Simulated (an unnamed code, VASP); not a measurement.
## One calculation of YInC6N6, two programs

```xyz
14
Lattice="0.0000 5.3735 5.3735 5.3735 0.0000 5.3735 5.3735 5.3735 0.0000" Properties=species:S:1:pos:R:3 pbc="T T T"
Y     0.0000    0.0000    0.0000
In    5.3735    5.3735    5.3735
C     2.1060    5.3735    5.3735
C     5.3735    2.1060    5.3735
C     5.3735    5.3735    2.1060
C     8.6410    5.3735    5.3735
C     5.3735    8.6410    5.3735
C     5.3735    5.3735    8.6410
N     3.2760    5.3735    5.3735
N     5.3735    3.2760    5.3735
N     5.3735    5.3735    3.2760
N     7.4710    5.3735    5.3735
N     5.3735    7.4710    5.3735
N     5.3735    5.3735    7.4710
```

Alike in both runs: task relaxation of cell and atoms; functional PBE; k mesh 4 × 4 × 4; occupations gaussian, width 0.1 eV; no spin polarisation.

|  | VASP | unnamed code |
| --- | --- | --- |
| version | VASP 6.6.1 | unnamed code |
| potentials or method | VASP PAW PBE potentials, release 64 (Y_sv, In_d, C, N), cutoff 600 eV | scalar-relativistic, plane waves, PAW |
| valence electrons in the cell | 78 | 78 |

```csv
,VASP,unnamed code,unnamed code less VASP
"gap on the k mesh at the Fermi level, each at its own relaxed structure (eV)",4.54,4.57,+0.029
relaxed volume (Å³/atom),29.38,29.40,+0.022
relaxed length of the cell vector where the two differ most in proportion (Å),8.347,8.349,+0.0020
```

Noted on VASP's run: the standard files for N, O and F lose accuracy on very short bonds; the volume moved by over 15 %.

Run times:

|  | VASP | unnamed code |
| --- | --- | --- |
| wall time | not given | 102 s |
| run on | 1 core | 1 thread |
| processor | Intel Xeon 6975P-C (Granite Rapids) | Intel Xeon Platinum 8375C (Ice Lake) |
| launch command | `mpirun -np 1 vasp_std > vasp.out` | `dft run input.yaml --threads 1 --pin off --max-ram 2560MiB --backend cpu --events-out ev --progress --plain --runs-dir out` |

Each time is that of a single run on a shared host, so it is rough. The unnamed code's time covers its whole relaxation, of 10 steps. The unnamed code was a development build. These times show the scale of the cost.
